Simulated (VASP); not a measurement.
A run of VASP 6.6.1 is set up as follows.

The input POSCAR:

```
Be5ZnO6
1.0
    3.2299240000      0.0000000000      0.0000000000
   -1.6149620000      2.7971960000      0.0000000000
    0.0000000000      0.0000000000     11.2810830000
Zn Be O
1 5 6
Direct
    0.6666670000      0.3333330000      0.2116050000
    0.6666670000      0.3333330000      0.5669130000
    0.6666670000      0.3333330000      0.8713200000
    0.3333330000      0.6666670000      0.4204060000
    0.3333330000      0.6666670000      0.7202520000
    0.3333330000      0.6666670000      0.0244960000
    0.3333330000      0.6666670000      0.1845810000
    0.3333330000      0.6666670000      0.5607880000
    0.3333330000      0.6666670000      0.8639750000
    0.6666670000      0.3333330000      0.4045380000
    0.6666670000      0.3333330000      0.7114900000
    0.6666670000      0.3333330000      0.0150860000
```

File INCAR.step1:

```
SYSTEM = Be5ZnO6
ALGO = Normal ; EDIFF = 1E-5
ENCUT = 520 ; GGA = PE
GGA_COMPAT = .FALSE. ; ISIF = 2
ISMEAR = -1 ; LASPH = .TRUE.
LREAL = .FALSE. ; LWAVE = .TRUE.
NBANDS = 41 ; NELM = 120
PREC = Accurate ; SIGMA = 0.05
```

Contents of INCAR.step2:

```
SYSTEM = Be5ZnO6
ALGO = Normal ; EDIFF = 1E-6
ENCUT = 520 ; GGA = PE
GGA_COMPAT = .FALSE. ; HFSCREEN = 0.2079
ISIF = 2 ; ISMEAR = -1
ISTART = 1 ; LASPH = .TRUE.
LCHARG = .TRUE. ; LELF = .TRUE.
LHFCALC = .TRUE. ; LREAL = .FALSE.
LVHAR = .TRUE. ; LWAVE = .FALSE.
NBANDS = 41 ; NELM = 120
PREC = Accurate ; PRECFOCK = Fast
SIGMA = 0.05
```

Contents of KPOINTS:

```
k-points
0
G
  4 4 1
  0 0 0
```

Potentials or basis: VASP PAW PBE potentials, release 64 (Zn, Be, O).

The run is started by

```bash
$ cat potpaw_PBE.64/Zn/POTCAR potpaw_PBE.64/Be/POTCAR potpaw_PBE.64/O/POTCAR > POTCAR
$ cp INCAR.step1 INCAR
$ mpirun -np 1 vasp_std > vasp.out
$ cp INCAR.step2 INCAR
$ mpirun -np 1 vasp_std > vasp.out
```

**Question.** Predict the pressure.

**Answer.** -12.3 GPa.

**Question.** Predict the band gap on the k mesh.

**Answer.** 4.50 eV.

**Question.** What does it give for the largest force?

**Answer.** 0.243 eV/Å.

Stress tensor (GPa, compression positive):
```
-17.76   0.00   0.00
  0.00 -17.76   0.00
  0.00   0.00  -1.37
```

Caveat: the k points lie up to 0.56 Å⁻¹ apart; the PAW data sets were made with another functional, which shifts forces and pressure a little.

The HSE06 single point behind this (12 atoms in its input) needed 11 min (wall time) on one MPI rank of Intel Xeon Platinum 8259CL (Skylake/Cascade Lake). The host was shared with other jobs.
